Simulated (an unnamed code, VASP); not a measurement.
**ZrO2 in VASP and in the unnamed code**

```
CELL_PARAMETERS angstrom
0.00000 2.54471 2.54471
2.54471 0.00000 2.54471
2.54471 2.54471 0.00000
ATOMIC_POSITIONS crystal
Zr 0.00000 0.00000 0.00000
O 0.75000 0.75000 0.75000
O 0.25000 0.25000 0.25000
```

Alike in both runs: task single point; functional PBE0; k mesh 6 × 6 × 6; no spin polarisation.

|  | VASP | unnamed code |
| --- | --- | --- |
| version | VASP 6.6.1 | unnamed code |
| potentials or method | VASP PAW PBE potentials, release 64 (Zr_sv, O) | plane waves, PAW |
| plane-wave cutoff (eV) | 520 | 420 |
| occupations | gaussian, width 0.01 eV | fixed |
| valence electrons in the cell | 24 | 24 |

```tsv
	VASP	unnamed code	unnamed code less VASP
gap on the k mesh at the Fermi level (eV)	5.73	5.73	0.000
pressure (GPa)	-2.5	-2.9	-0.40
```

The unnamed code's warnings: stress exchange threshold loose, stress scf threshold loose.

How long it took:

- unnamed code: 33 s of wall time on 1 NVIDIA H100 GPU, with 2 threads of an AMD EPYC 7R13 (Zen 3).

Each time is that of a single run on a shared host, so it is rough. A run may also have computed things that aren't shown. The unnamed code was a development build. These times show the scale of the cost.
